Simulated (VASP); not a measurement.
Input of a VASP 6.6.1 run:

Contents of INCAR:

```
ALGO = Normal
EDIFF = 1E-8
ENCUT = 520
GGA = PS
ISIF = 2
ISMEAR = -1
LASPH = True
LCHARG = False
LEFG = True
LREAL = False
LWAVE = False
NBANDS = 19
NELM = 60
PREC = Accurate
SIGMA = 0.03
```

Contents of KPOINTS:

```
k-points
0
Gamma
  13 13 7
```

The input POSCAR:

```
TiTe2
1.0
    3.7643686832      0.0000000000      0.0000000000
   -1.8821843416      3.2600389089      0.0000000000
    0.0000000000      0.0000000000      6.4762673962
Ti Te
1 2
Direct
    0.0000000000      0.0000000000      0.0000000000
    0.6666666667      0.3333333333      0.2628000000
    0.3333333333      0.6666666667      0.7372000000
```

Potentials or basis: VASP PAW PBE potentials, release 64 (Ti_sv, Te).

Command:

```console
$ cat potpaw_PBE.64/Ti_sv/POTCAR potpaw_PBE.64/Te/POTCAR > POTCAR
$ mpirun -np 1 vasp_std > vasp.out
```

Question: Estimate the largest force.

Answer: 0.005 eV/Å.

Question: What does it give for the pressure?

Answer: -1.6 GPa.

Electric field gradients, principal values (V/Å²):
```tsv
atom	least	middle	greatest (by size)
1 Ti	13.955	13.959	-27.913
2 Te	30.270	30.270	-60.540
3 Te	30.270	30.270	-60.540
```

Caveat: without QUAD_EFG the Cq values of the log hold for a quadrupole moment of 1 mb, not for the nuclei; the PAW data sets were made with another functional, which shifts forces and pressure a little; this functional lacks dispersion, which binds layers or chains, so the pressure and a relaxed spacing across them are unreliable.

Cost: the VASP run behind this (3 atoms in its input) took 2.4 min of wall time on one MPI rank of Intel Xeon Platinum 8488C (Sapphire Rapids). The host was shared, so the time is rough.
